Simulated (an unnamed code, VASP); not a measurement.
## Co: VASP beside the unnamed code

INCAR

```
SYSTEM = Co
ALGO     = Normal         ! electronic algorithm
EDIFF    = 1E-6           ! SCF threshold, eV
EDIFFG   = -0.005         ! ionic threshold
ENCUT    = 600            ! plane-wave cutoff, eV
GGA      = RP             ! functional
IBRION   = 2              ! ionic algorithm
ISIF     = 3              ! what is computed and relaxed
ISMEAR   = -1             ! smearing method
ISPIN    = 2              ! spin polarisation
IVDW     = 12             ! dispersion correction
LASPH    = .TRUE.         ! aspherical terms in the spheres
LCHARG   = .FALSE.        ! write CHGCAR
LMAXMIX  = 4              ! l up to which the mixer works
LORBIT   = 11             ! projections on sites
LREAL    = .FALSE.        ! projectors in reciprocal space
LWAVE    = .FALSE.        ! write WAVECAR
MAGMOM   = 2 2            ! initial moments
NELM     = 150            ! most SCF steps
NSW      = 80             ! ionic steps
PREC     = Accurate       ! precision mode
SIGMA    = 0.05           ! smearing width, eV
```

File KPOINTS:

```
k-points
0
G
  12 12 7
  0 0 0
```

File POSCAR:

```
Co
1.0
    2.4719999032      0.0000000000      0.0000000000
   -1.2359999516      2.1408147143      0.0000000000
    0.0000000000      0.0000000000      4.0211440800
Co
2
Direct
    0.6666666667      0.3333333333      0.7500000000
    0.3333333333      0.6666666667      0.2500000000
```

File input.yaml:

```yaml
crystal:
  lattice:
    - [2.4719999032, 0.0, 0.0]
    - [-1.2359999516, 2.1408147143, 0.0]
    - [0.0, 0.0, 4.02114408]
  atoms:
    - { symbol: Co, position: [0.6666666667, 0.3333333333, 0.75], spin: 2.0 }
    - { symbol: Co, position: [0.3333333333, 0.6666666667, 0.25], spin: 2.0 }
kpoints:
  mp_grid: { grid: [12, 12, 7] }
scf:
  occupations: { method: fermi_dirac, width: 0.05 }
hamiltonian:
  xc: rpbe
  dispersion: d3bj
  pseudopotentials: { kind: all_electron, lapw: { basis_error: 0.001 } }
magnetization:
  spin_polarized: true
output:
  forces: true
  stress: true
relax:
  f_tol: 0.005
  max_steps: 60
  cell: {}
```

Alike in both runs: task relaxation of cell and atoms; functional RPBE; dispersion D3(BJ); k mesh 12 × 12 × 7; occupations fermi-dirac, width 0.05 eV; collinear spin.

```csv
,VASP,unnamed code
version,VASP 6.6.1,unnamed code
potentials or method,"VASP PAW PBE potentials, release 64 (Co), cutoff 600 eV","all-electron LAPW, scalar-relativistic"
```

```tsv
	VASP	unnamed code	unnamed code less VASP
net moment per atom (μB)	1.50	1.51	+0.008
size of the moment on the site where the two differ most (μB)	1.50	1.57	+0.070
relaxed volume (Å³/atom)	9.67	9.72	+0.046
relaxed length of the cell vector where the two differ most in proportion (Å)	3.878	3.884	+0.0063
```

VASP's potentials were made for PBE, not for RPBE. Site moments also hang on the region over which each program counts them. The unnamed code ran all-electron here, and VASP with PAW potentials.

Time and hardware:

- unnamed code: 68 s of wall time on 2 threads of an Arm Neoverse V2, started by `dft run input.yaml --threads 2 --pin off --max-ram 6144MiB --backend cpu --events-out ev --progress --plain --runs-dir out`.

Each time is that of a single run on a host shared with other jobs, which can slow it. The unnamed code's time covers its whole relaxation, of 6 steps. The unnamed code was a development build.
